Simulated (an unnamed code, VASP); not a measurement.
## Two plane-wave programs on Be

```
CELL_PARAMETERS angstrom
2.09845 -1.97331 -2.01822
-2.07506 -1.87989 1.94818
-4.14660 -0.04666 -3.93950
ATOMIC_POSITIONS crystal
Be 0.74413 0.25788 0.72956
Be 0.27312 0.75799 0.24514
Be 0.25458 0.73903 0.74301
Be 0.74490 0.19114 0.24120
Be 0.99124 0.07540 0.51309
Be 0.49202 0.47856 0.02800
```

Change from the starting cell: cell x2, atoms moved at random (sigma 0.1 Å) and cell strained at random (1.5 %), then relaxed without symmetry.

Alike in both runs: task relaxation of cell and atoms; functional PBE; k mesh 6 × 6 × 4; occupations gaussian, width 0.2 eV; no spin polarisation.

```csv
,VASP,unnamed code
version,VASP 6.6.1,unnamed code
potentials or method,"VASP PAW PBE potentials, release 64 (Be), cutoff 600 eV","scalar-relativistic, plane waves, PAW"
valence electrons in the cell,12,12
```

VASP gave:

```
gap on the k mesh at the Fermi level, each at its own relaxed structure (eV) : none
relaxed volume (Å³/atom)                                                     : 8.54
relaxed cell length with the largest relative difference (Å)                 : 5.041
```

Problem. What did the unnamed code give for the same quantities?

Solution. gap on the k mesh at the Fermi level, each at its own relaxed structure (eV): none; relaxed volume (Å³/atom): 7.92; relaxed cell length with the largest relative difference (Å): 3.898.

A gap of «none» marks a metal or a gap that the smearing closes. One of these differences is far larger than is usual between the two programs; its cause wasn't traced.

Noted on VASP's run: the volume moved by over 15 %.

How long it took:

|  | VASP | unnamed code |
| --- | --- | --- |
| wall time | not given | 189 s |
| run on | 1 core | 1 thread |
| processor | Intel Xeon Platinum 8375C (Ice Lake) | Arm Neoverse N1 |
| launch command | `mpirun -np 1 vasp_std > vasp.out` | `dft run input.yaml --threads 1 --pin off --max-ram 2560MiB --backend cpu --events-out ev --progress --plain --runs-dir out` |

Each time is that of a single run on a shared host, so it is rough. The unnamed code's time covers its whole relaxation, of 16 steps. The unnamed code was a development build. These times show the scale of the cost.
